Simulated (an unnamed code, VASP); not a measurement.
**Two plane-wave programs on InSb**

```
In Sb
1.0
    -0.02649    3.28471    3.31120
     3.28471   -0.02649    3.31120
     3.25823    3.25823    0.00000
In Sb
1 1
Direct
  0.99875 0.99875 0.00125
  0.25125 0.25125 0.24875
```

Change from the starting cell: strained cell.

Alike in both runs: functional r2SCAN; k mesh 10 × 10 × 10; occupations gaussian, width 0.1 eV; no spin polarisation.

The unnamed code relaxed the structure, and its values are those at the end. VASP's run is a single point on that final structure, the one shown.

|  | VASP | unnamed code |
| --- | --- | --- |
| version | VASP 6.6.1 | unnamed code |
| potentials or method | VASP PAW PBE potentials, release 64 (In_d, Sb) | scalar-relativistic, plane waves, PAW |
| plane-wave cutoff (eV) | 550 | 500 |
| valence electrons in the cell | 18 | 28 |

The unnamed code gave:

* gap on the k mesh at the Fermi level (eV): 0.07
* least direct gap on the mesh (eV): 0.07
* pressure (GPa): -0.6

Problem. Estimate VASP's values.

Solution. gap on the k mesh at the Fermi level (eV): 0.08; least direct gap on the mesh (eV): 0.08; pressure (GPa): -0.6.

VASP's potentials were made for PBE, not for r2SCAN. VASP's potentials hold 18 valence electrons a cell and the unnamed code's 28, so a difference there can come from the potentials and not from the codes. The unnamed code's warnings: stress scf threshold loose.

Neither program's run includes spin-orbit coupling.

Cost of the runs:

- unnamed code: 28 s of wall time on 4 threads of an Arm Neoverse V2, started by `dft run input.yaml --threads 4 --pin off --max-ram 10240MiB --backend cpu --events-out ev --progress --plain --runs-dir out`.

Each run was timed once on a host shared with other jobs, which can slow it. The unnamed code's time covers its whole relaxation, of 2 steps. The unnamed code was a development build. These times show the scale of the cost.
